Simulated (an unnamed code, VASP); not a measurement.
## I: VASP beside the unnamed code

INCAR

```
SYSTEM = I
  ALGO = Normal
  EDIFF = 1E-7
  ENCUT = 520
  GGA = PE
  ISIF = 2
  ISMEAR = 0
  LASPH = .TRUE.
  LCHARG = .FALSE.
  LREAL = .FALSE.
  LWAVE = .FALSE.
  NBANDS = 22
  NELM = 60
  PREC = Accurate
  SIGMA = 0.011
```

Contents of KPOINTS:

```
k-points
0
G
  7 7 3
  0 0 0
```

POSCAR

```
I
1.0
    3.6350350000     -2.3950200000      0.0000000000
    3.6350350000      2.3950200000      0.0000000000
    0.0000000000      0.0000000000      9.7934400000
I
4
Direct
    0.6493000000      0.3507000000      0.3844000000
    0.1493000000      0.8507000000      0.1156000000
    0.3507000000      0.6493000000      0.6156000000
    0.8507000000      0.1493000000      0.8844000000
```

The input input.yaml:

```yaml
crystal:
  lattice:
    - [3.635035, -2.39502, 0.0]
    - [3.635035, 2.39502, 0.0]
    - [0.0, 0.0, 9.79344]
  atoms:
    - { symbol: I, position: [0.6493, 0.3507, 0.3844] }
    - { symbol: I, position: [0.1493, 0.8507, 0.1156] }
    - { symbol: I, position: [0.3507, 0.6493, 0.6156] }
    - { symbol: I, position: [0.8507, 0.1493, 0.8844] }
hamiltonian:
  xc: pbe
  pseudopotentials: { kind: paw }
kpoints:
  mp_grid: { grid: [7, 7, 3] }
scf:
  occupations: { method: gaussian, width: 0.011 }
output:
  forces: true
  stress: true
  eigenvalues: true
  write_density: true
  write_potential: true
  elf: true
  volumetric_format: npy
```

Alike in both runs: task single point; functional PBE; k mesh 7 × 7 × 3; occupations gaussian, width 0.011 eV; no spin polarisation.

|  | VASP | unnamed code |
| --- | --- | --- |
| version | VASP 6.6.1 | unnamed code |
| potentials or method | VASP PAW PBE potentials, release 64 (I) | unnamed-code PAW |
| plane-wave cutoff (eV) | 520 | 420 |
| valence electrons in the cell | 28 | 68 |

```csv
,VASP,unnamed code,unnamed code less VASP
gap on the k mesh at the Fermi level (eV),1.33,1.33,-0.008
least direct gap on the mesh (eV),1.41,1.41,-0.005
pressure (GPa),1.7,1.8,+0.02
"traceless stress, the component that is largest in VASP (GPa)",0.94,0.96,+0.025
rms of the force components (eV/Å),0.487,0.496,+0.0089
```

Atom by atom the forces differ by 0.009 eV/Å (rms over components). The functional is the same, so the differences come from potentials, cutoffs and numerics. VASP's potentials hold 28 valence electrons a cell and the unnamed code's 68, so a difference there can come from the potentials and not from the codes.

Spin-orbit coupling is off throughout. Noted on the unnamed code's run: odd divisions of the mesh miss points on the zone boundary, where band edges often lie, so the gap on the mesh can be too wide.

How long it took:

- unnamed code: 5.7 s of wall time on 2 threads of an Intel Xeon Platinum 8375C (Ice Lake), started by `dft run input.yaml --threads 2 --pin off --max-ram 5632MiB --backend cpu --events-out ev --progress --plain --runs-dir out`.

Each time is that of a single run on a shared host, so it is rough. A run may also have computed things that aren't shown. The unnamed code was a development build. These times show the scale of the cost.
